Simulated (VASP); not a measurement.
# BN: relaxation of cell and atoms with r2SCAN

BN:

```
CELL_PARAMETERS angstrom
2.42720 0.00000 0.00000
-1.21360 2.10202 0.00000
0.00000 0.00000 6.05233
ATOMIC_POSITIONS crystal
B 0.33333 0.66667 0.25000
B 0.66667 0.33333 0.75000
N 0.33333 0.66667 0.75000
N 0.66667 0.33333 0.25000
```

```yaml
Program: VASP 6.6.1
Task: relaxation of cell and atoms
Functional: r2SCAN
Potentials_or_basis: VASP PAW PBE potentials, release 64 (B, N)
Cutoff: 600 eV
k_mesh: 12 × 12 × 4
Occupations: gaussian, width 0.02 eV
Spin: no spin polarisation
Target_pressure: 12 GPa
Dipole_correction: no
Further_INCAR_settings: ALGO = Normal; EDIFF = 1e-06; IBRION = 2; EDIFFG = -0.008; NSW = 70; ISIF = 3
```

```yaml
Relaxed_volume: 7.59 Å³/atom
Relaxed_cell: a = 2.481 Å, b = 2.481 Å, c = 5.698 Å, α = 90.00°, β = 90.00°, γ = 120.00°
Space_group_after_relaxing_to_0.1_Å: P6_3/mmc (No. 194)
Energy_change_on_relaxing_the_run_minimises_the_enthalpy: -30.9 meV/atom
Ionic_steps: 8
Pressure_after_relaxing: 12.0 GPa
Band_gap_on_the_k_mesh: 4.75 eV (least direct gap 5.00 eV)
```

Step by step:
```tsv
step	energy change (eV)	largest force (eV/Å)	pressure (GPa)	volume (Å³)
1	0.0000	0.0000	30.34	30.88
2	0.0980	0.0000	-23.89	34.92
3	-0.2238	0.0000	8.81	32.17
4	-0.2198	0.0000	9.66	32.12
5	-0.2034	0.0000	10.10	31.73
6	-0.1508	0.0000	11.40	30.77
7	-0.1193	0.0000	12.14	30.32
8	-0.1235	0.0000	12.04	30.38
```

Final structure:
```cif
data_structure
_symmetry_space_group_name_H-M 'P 1'
_symmetry_Int_Tables_number 1
_cell_length_a 2.4811
_cell_length_b 2.4811
_cell_length_c 5.6985
_cell_angle_alpha 90.000
_cell_angle_beta 90.000
_cell_angle_gamma 120.000
_cell_volume 30.38
loop_
_atom_site_label
_atom_site_type_symbol
_atom_site_fract_x
_atom_site_fract_y
_atom_site_fract_z
_atom_site_occupancy
B1 B 0.33333 0.66667 0.25000 1
B2 B 0.66667 0.33333 0.75000 1
N1 N 0.33333 0.66667 0.75000 1
N2 N 0.66667 0.33333 0.25000 1
```

Levels at points of the mesh, in eV from the valence-band top:
| k point | band 4 | band 5 | band 6 | band 7 | band 8 | band 9 | band 10 | band 11 | band 12 |
| --- | --- | --- | --- | --- | --- | --- | --- | --- | --- |
| (0.00, 0.00, 0.00) | -3.19 | -1.46 | -1.46 | -1.30 | -1.30 | 7.10 | 12.27 | 12.27 | 12.67 |
| (0.50, 0.00, 0.00) | -9.34 | -4.51 | -4.27 | -2.23 | -0.21 | 4.79 | 7.31 | 10.59 | 10.71 |
| (0.00, 0.00, 0.50) | -5.61 | -1.38 | -1.38 | -1.38 | -1.38 | 10.47 | 10.47 | 12.46 | 12.46 |
| (0.50, 0.00, 0.50) | -9.48 | -4.39 | -4.39 | -1.06 | -1.06 | 5.32 | 5.32 | 10.93 | 10.93 |

Wall time 8.3 min on 1 thread of Intel(R) Xeon(R) 6975P-C (Granite Rapids), on a shared host, peak memory 0.17 GiB.

Caveat: the cell is relaxed towards a set pressure, so the run minimises the enthalpy, not the energy; the PAW data sets were made with another functional, which shifts forces and pressure a little. A k mesh can miss the band edges.
